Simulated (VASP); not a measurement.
# Nb2Ag (Fm-3m) in VASP: single point with PBE

Aim: the single point of Nb2Ag with PBE.

Everything below comes from runs of VASP 6.6.1. Logs are shortened: lines on timing, memory, paths and dates and some standing lists are left out, and cuts for length are marked.

## (1) The cell of the first run

It takes space group Fm-3m (No. 225, cubic). The conventional cell has a = 6.603 Å, b = 6.603 Å, c = 6.603 Å, α = 90.00°, β = 90.00°, γ = 90.00°. Within 3.8 Å of Ag (site symmetry m-3m) lie 8 Nb at 2.86 Å. Within 3.8 Å of Nb (site symmetry -43m) lie 4 Ag at 2.86 Å and 6 Nb at 3.30 Å.

## (2) Single point, PBE

Contents of INCAR:

```
SYSTEM = Nb2Ag
ALGO = Normal
EDIFF = 1E-6
ENCUT = 500
GGA = PE
GGA_COMPAT = .False.
ISIF = 2
ISMEAR = -1
LASPH = .True.
LCHARG = .False.
LREAL = .False.
LWAVE = .False.
NBANDS = 26
NELM = 120
PREC = Accurate
SIGMA = 0.1
```

Contents of KPOINTS:

```
k-points
0
Gamma
  9 9 9
  0 0 0
```

Contents of POSCAR:

```
Nb2Ag
1.0
    0.0000000000      3.3015830000      3.3015830000
    3.3015830000      0.0000000000      3.3015830000
    3.3015830000      3.3015830000      0.0000000000
Ag Nb
1 2
Direct
    0.0000000000      0.0000000000      0.0000000000
    0.2500000000      0.2500000000      0.2500000000
    0.7500000000      0.7500000000      0.7500000000
```

Potentials or basis: VASP PAW PBE potentials, release 64 (Ag, Nb_sv).

The run is started by

```bash
cat potpaw_PBE.64/Ag/POTCAR potpaw_PBE.64/Nb_sv/POTCAR > POTCAR
mpirun -np 1 vasp_std > vasp.out
```

OUTCAR:

```text
SYSTEM = Nb2Ag
   EDIFF = 1E-6
   ENCUT = 500
   GGA = PE
   ISIF = 2
   ISMEAR = -1
   LASPH = .True.
   LREAL = .False.
   NELM = 120
   PREC = Accurate

 ion  position               nearest neighbor table
   1  0.000  0.000  0.000-   3 2.86   3 2.86   3 2.86   2 2.86   3 2.86   2 2.86   2 2.86   2 2.86

   2  0.250  0.250  0.250-   1 2.86   1 2.86   1 2.86   1 2.86
   3  0.750  0.750  0.750-   1 2.86   1 2.86   1 2.86   1 2.86

  LATTYP: Found a face centered cubic cell.
 ALAT       =     6.6031660000

  Lattice vectors:

 A1 = (   0.0000000000,   3.3015830000,   3.3015830000)
 A2 = (   3.3015830000,   0.0000000000,   3.3015830000)
 A3 = (   3.3015830000,   3.3015830000,   0.0000000000)

Analysis of symmetry for initial positions (statically):
=====================================================================
 Subroutine PRICEL returns:
 Original cell was already a primitive cell.

 Routine SETGRP: Setting up the symmetry group for a
 face centered cubic supercell.

 Subroutine GETGRP returns: Found 48 space group operations
 (whereof 48 operations were pure point group operations)
 out of a pool of 48 trial point group operations.

The static configuration has the point symmetry O_h .

Analysis of symmetry for dynamics (positions and initial velocities):
=====================================================================
 Subroutine PRICEL returns:
 Original cell was already a primitive cell.

 Routine SETGRP: Setting up the symmetry group for a
 face centered cubic supercell.

 Subroutine GETGRP returns: Found 48 space group operations
 (whereof 48 operations were pure point group operations)
 out of a pool of 48 trial point group operations.

The dynamic configuration has the point symmetry O_h .

 Subroutine INISYM returns: Found 48 space group operations
 (whereof 48 operations are pure point group operations),
 and found     1 'primitive' translations

----------------------------------------------------------------------------------------

                                     Primitive cell

  volume of cell :      71.9775

  direct lattice vectors                    reciprocal lattice vectors
     0.000000000  3.301583000  3.301583000    -0.151442505  0.151442505  0.151442505
     3.301583000  0.000000000  3.301583000     0.151442505 -0.151442505  0.151442505
     3.301583000  3.301583000  0.000000000     0.151442505  0.151442505 -0.151442505

  length of vectors
     4.669143456  4.669143456  4.669143456     0.262306113  0.262306113  0.262306113

  position of ions in fractional coordinates (direct lattice)
     0.000000000  0.000000000  0.000000000
     0.250000000  0.250000000  0.250000000
     0.750000000  0.750000000  0.750000000

  ion indices of the primitive-cell ions
   primitive index   ion index
                 1           1
                 2           2
                 3           3

----------------------------------------------------------------------------------------

 KPOINTS: k-points

Automatic generation of k-mesh.
 Grid dimensions read from file:
 generate k-points for:    9    9    9

 Generating k-lattice:

  Cartesian coordinates                     Fractional coordinates (reciprocal lattice)
    -0.016826945  0.016826945  0.016826945     0.111111111  0.000000000  0.000000000
     0.016826945 -0.016826945  0.016826945     0.000000000  0.111111111  0.000000000
     0.016826945  0.016826945 -0.016826945     0.000000000  0.000000000  0.111111111

  Length of vectors
     0.029145124  0.029145124  0.029145124

  Shift w.r.t. Gamma in fractional coordinates (k-lattice)
     0.000000000  0.000000000  0.000000000

 Subroutine IBZKPT returns following result:
 ===========================================

 Found     35 irreducible k-points:

 Following reciprocal coordinates:
            Coordinates               Weight
  0.000000  0.000000  0.000000      1.000000
  0.111111  0.000000  0.000000      8.000000
  0.222222  0.000000  0.000000      8.000000
  0.333333  0.000000  0.000000      8.000000
  0.444444  0.000000  0.000000      8.000000
  0.111111  0.111111  0.000000      6.000000
[... 16 lines left out ...]
 -0.333333  0.333333  0.000000     12.000000
  0.444444  0.444444  0.000000      6.000000
 [... further k-points ...]
   k-points           NKPTS =     35   k-points in BZ     NKDIM =     35   number of bands    NBANDS=     26
   number of dos      NEDOS =    301   number of ions     NIONS =      3
   total plane-waves  NPLWV =  46656
   dimension x,y,z NGX =    36 NGY =   36 NGZ =   36
   dimension x,y,z NGXF=    72 NGYF=   72 NGZF=   72
   ions per type =               1   2
   NGX,Y,Z   is equivalent  to a cutoff of  12.82, 12.82, 12.82 a.u.
   NGXF,Y,Z  is equivalent  to a cutoff of  25.64, 25.64, 25.64 a.u.
 SYSTEM =  Nb2Ag
   PREC   = accura    normal or accurate (medium, high low for compatibility)
   ISTART =      0    job   : 0-new  1-cont  2-samecut
   ICHARG =      2    charge: 1-file 2-atom 10-const
   ISPIN  =      1    spin polarized calculation?
   LNONCOLLINEAR =      F non collinear calculations
   LSORBIT =      F    spin-orbit coupling
   LASPH  =      T    aspherical Exc in radial PAW
   ENCUT  =  500.0 eV  36.75 Ry    6.06 a.u.   8.51  8.51  8.51*2*pi/ulx,y,z
   NELM   =    120;   NELMIN=  2; NELMDL= -5     # of ELM steps
   EDIFF  = 0.1E-05   stopping-criterion for ELM
   LREAL  =      F    real-space projection
   EDIFFG = 0.1E-04   stopping-criterion for IOM
   NSW    =      0    number of steps for IOM
   IBRION =     -1    ionic relax: 0-MD 1-quasi-New 2-CG
   NFREE  =      0    steps in history (QN), initial steepest desc. (CG)
   ISIF   =      2    stress and relaxation
   ISYM   =      2    0-nonsym 1-usesym 2-fastsym
   POTIM  = 0.5000    time-step for ionic-motion
   TEBEG  =    0.0;   TEEND  =   0.0 temperature during run
   PSTRESS=    0.0 pullay stress
   NELECT =      37.0000    total number of electrons
   NUPDOWN=      -1.0000    fix difference up-down
   EMIN   =  10.00;   EMAX   =-10.00  energy-range for DOS
   EFERMI =   0.00;   METHOD = LEGACY
   ISMEAR =    -1;   SIGMA  =   0.10  broadening in eV -4-tet -1-fermi 0-gaus
   EFERMI_NEDOS =   21; number of points for ismear=-14 and -15
   IALGO  =     38    algorithm
   IMIX   =      4    mixing-type and parameters
     AMIX     =   0.40;   BMIX     =  1.00
     AMIX_MAG =   1.60;   BMIX_MAG =  1.00
  volume/ion in A,a.u.               =      23.99       161.91
  Fermi-wavevector in a.u.,A,eV,Ry     =   1.311424  2.478232 23.399754  1.719833
  Thomas-Fermi vector in A             =   2.441887
   LORBIT       =      0    0 simple, 1 ext, 2 COOP (PROOUT), +10 PAW based schemes
   GGA     = PE    functional components
   LHFCALC =     F    Hartree Fock is set to
   AEXX    =    0.0000 exact exchange contribution
   IVDW    =     0    specifies the selected vdW correction
   LEPSILON=     F    determine dielectric tensor
   LRPA    =     F    only Hartree local field effects (RPA)
 non-spin polarized calculation
  energy-cutoff  :      500.00
  volume of cell :       71.98
 maximum number of plane-waves:      1853
 NGX is ok and might be reduce to    36

 number of electron      37.0000006 magnetization

 Free energy of the ion-electron system (eV)
  ---------------------------------------------------
  ext. energy  EPLUGINS =         0.00000000
  ---------------------------------------------------
  free energy    TOTEN  =       -19.67012071 eV

  energy without entropy =      -19.52435626  energy(sigma->0) =      -19.59723848

 E-fermi :   6.9499     XC(G=0): -10.7461

 val. band max:        6.9400581320   @ k =  -0.2222   0.3333   0.1111
 cond. band min:       6.9536745960   @ k =  -0.4444   0.2222   0.1111
 fundamental gap:      0.0136164640
 Fermi energy:         6.9498675894

 k-point     1 :       0.0000    0.0000    0.0000
  band No.  band energies     occupation
      1     -48.3938      2.00000
      2     -48.3416      2.00000
      3     -24.4525      2.00000
      4     -24.4525      2.00000
      5     -24.4525      2.00000
      6     -24.2679      2.00000
[... 18 lines left out ...]
     25      12.9664      0.00000
     26      13.8934      0.00000

 k-point     2 :       0.1111    0.0000    0.0000
  band No.  band energies     occupation
      1     -48.3921      2.00000
      2     -48.3432      2.00000
      3     -24.4473      2.00000
      4     -24.4471      2.00000
      5     -24.4471      2.00000
      6     -24.2749      2.00000
[... 18 lines left out ...]
     25      12.8399      0.00000
     26      13.2669      0.00000

 k-point     3 :       0.2222    0.0000    0.0000
  band No.  band energies     occupation
      1     -48.3875      2.00000
      2     -48.3476      2.00000
      3     -24.4324      2.00000
      4     -24.4316      2.00000
      5     -24.4316      2.00000
      6     -24.2941      2.00000
[... 18 lines left out ...]
     25      11.1870      0.00000
     26      13.9660      0.00000

 k-point     4 :       0.3333    0.0000    0.0000
  band No.  band energies     occupation
      1     -48.3805      2.00000
      2     -48.3545      2.00000
      3     -24.4101      2.00000
      4     -24.4076      2.00000
      5     -24.4076      2.00000
      6     -24.3214      2.00000
[... 18 lines left out ...]
     25       9.7392      0.00000
     26      14.5491      0.00000

 k-point     5 :       0.4444    0.0000    0.0000
  band No.  band energies     occupation
      1     -48.3719      2.00000
      2     -48.3629      2.00000
      3     -24.3828      2.00000
      4     -24.3779      2.00000
      5     -24.3779      2.00000
      6     -24.3520      2.00000
[... 18 lines left out ...]
     25       8.8841      0.00000
     26      14.4923      0.00000

 k-point     6 :       0.1111    0.1111    0.0000
  band No.  band energies     occupation
      1     -48.3917      2.00000
      2     -48.3436      2.00000
      3     -24.4549      2.00000
      4     -24.4549      2.00000
      5     -24.4268      2.00000
      6     -24.2960      2.00000
[... 427 lines left out ...]
 k-point    21 :       0.4444    0.3333    0.0000
  band No.  band energies     occupation
      1     -48.3769      2.00000
      2     -48.3578      2.00000
      3     -24.4753      2.00000
      4     -24.4656      2.00000
      5     -24.4650      2.00000
      6     -24.2589      2.00000
[... 18 lines left out ...]
     25       9.7446      0.00000
     26      10.8611      0.00000

 k-point    22 :      -0.4444    0.3333    0.0000
  band No.  band energies     occupation
      1     -48.3724      2.00000
      2     -48.3623      2.00000
      3     -24.4903      2.00000
      4     -24.4519      2.00000
      5     -24.4492      2.00000
      6     -24.2752      2.00000
[... 18 lines left out ...]
     25       9.0919      0.00000
     26      11.2689      0.00000

 k-point    23 :      -0.3333    0.3333    0.0000
  band No.  band energies     occupation
      1     -48.3674      2.00000
      2     -48.3673      2.00000
      3     -24.4895      2.00000
      4     -24.4279      2.00000
      5     -24.4228      2.00000
      6     -24.3020      2.00000
[... 18 lines left out ...]
     25       9.2642      0.00000
     26      11.1353      0.00000

 k-point    24 :       0.4444    0.4444    0.0000
  band No.  band energies     occupation
      1     -48.3763      2.00000
      2     -48.3582      2.00000
      3     -24.4972      2.00000
      4     -24.4729      2.00000
      5     -24.4729      2.00000
      6     -24.2509      2.00000
[... 18 lines left out ...]
     25       9.3973      0.00000
     26      10.1346      0.00000

 [... further k-points ...]

------------------------ aborting loop because EDIFF is reached ----------------------------------------

  FORCE on cell =-STRESS in cart. coord.  units (eV):
  Direction    XX          YY          ZZ          XY          YZ          ZX
  --------------------------------------------------------------------------------------
  -------------------------------------------------------------------------------------
  Total       -5.8940788     -5.8940788     -5.8940788      0.0000000      0.0000000      0.0000000
  in kB     -131.1988017   -131.1988017   -131.1988017      0.0000000      0.0000000      0.0000000
  external PRESSURE =    -131.1988017 kB  Pullay stress =       0.0000000 kB

 VOLUME and BASIS-vectors are now :
 -----------------------------------------------------------------------------
  energy-cutoff  :      500.00
  volume of cell :       71.98
      direct lattice vectors                 reciprocal lattice vectors
     0.000000000  3.301583000  3.301583000    -0.151442505  0.151442505  0.151442505
     3.301583000  0.000000000  3.301583000     0.151442505 -0.151442505  0.151442505
     3.301583000  3.301583000  0.000000000     0.151442505  0.151442505 -0.151442505

 POSITION                                       TOTAL-FORCE (eV/Angst)
 -----------------------------------------------------------------------------------
      0.00000      0.00000      0.00000        -0.000000     -0.000000      0.000000
      1.65079      1.65079      1.65079        -0.000000     -0.000000     -0.000000
      4.95237      4.95237      4.95237         0.000000      0.000000      0.000000
 -----------------------------------------------------------------------------------
    total drift:                                0.000000      0.000000      0.000000

  FREE ENERGIE OF THE ION-ELECTRON SYSTEM (eV)
  ---------------------------------------------------
  free  energy   TOTEN  =       -19.6701207069 eV

  energy  without entropy=      -19.5243562613  energy(sigma->0) =      -19.59723848
```

It took 36 s on 1 thread of Intel Xeon 8481C, shared host; peak memory 0.23 GiB.

Results:

```yaml
Free_energy: -19.6701 eV
Pressure: -13.1 GPa
Band_gap_on_the_k_mesh: zero (an odd number of electrons rules out a gap without spin polarisation)
```

Levels at points of the mesh, in eV from the Fermi level:
```
           k point  band 15  band 16  band 17  band 18  band 19  band 20  band 21  band 22  band 23  band 24
(0.00, 0.00, 0.00)    -1.71    -1.71    -1.71    -0.76    -0.76     2.36     2.36     2.36     3.27     3.27
```

Caveat: the cell stands under tension.
